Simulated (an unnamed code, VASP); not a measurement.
## Li3B2H9: VASP beside the unnamed code

```
Li B H
1.0
     4.30092    0.00000    0.00000
    -2.15046    3.72471    0.00000
     0.00000    0.00000    5.29163
Li B H
3 2 9
Direct
  0.33333 0.66667 0.81251
  0.66667 0.33333 0.18749
  0.00000 0.00000 0.50000
  0.33333 0.66667 0.29811
  0.66667 0.33333 0.70189
  0.81926 0.63852 0.82041
  0.36148 0.18074 0.82041
  0.81926 0.18074 0.82041
  0.18074 0.36148 0.17959
  0.63852 0.81926 0.17959
  0.18074 0.81926 0.17959
  0.50000 0.00000 0.50000
  0.00000 0.50000 0.50000
  0.50000 0.50000 0.50000
```

Alike in both runs: functional PBE; k mesh 6 × 6 × 4; occupations gaussian, width 0.1 eV; no spin polarisation.

The unnamed code relaxed the structure, and its values are those at the end. VASP's run is a single point on that final structure, the one shown.

|  | VASP | unnamed code |
| --- | --- | --- |
| version | VASP 6.6.1 | unnamed code |
| potentials or method | VASP PAW PBE potentials, release 64 (Li_sv, B, H) | scalar-relativistic, plane waves, PAW |
| plane-wave cutoff (eV) | 520 | 420 |
| valence electrons in the cell | 24 | 24 |

The unnamed code gave:

```
gap on the k mesh at the Fermi level (eV) : none
rms of the force components (eV/Å)        : 0.012
```

Q: Which values does VASP return?

A: gap on the k mesh at the Fermi level (eV): none; rms of the force components (eV/Å): 0.009.

A gap of «none» marks a metal or a gap that the smearing closes. The functional is the same, so the differences come from potentials, cutoffs and numerics.

Noted on VASP's run: the cutoff is under 1.25 times that of the potentials, so the pressure is a little rough.

Run times:

- unnamed code: 33 s of wall time on 1 thread of an Intel Xeon at 2.7 GHz, started by `dft run input.yaml --threads 1 --pin off --max-ram 2560MiB --backend cpu --events-out ev --progress --plain --runs-dir out`.

Each run was timed once on a shared host, so it is rough. The unnamed code's time covers its whole relaxation, of 7 steps. The unnamed code was a development build.
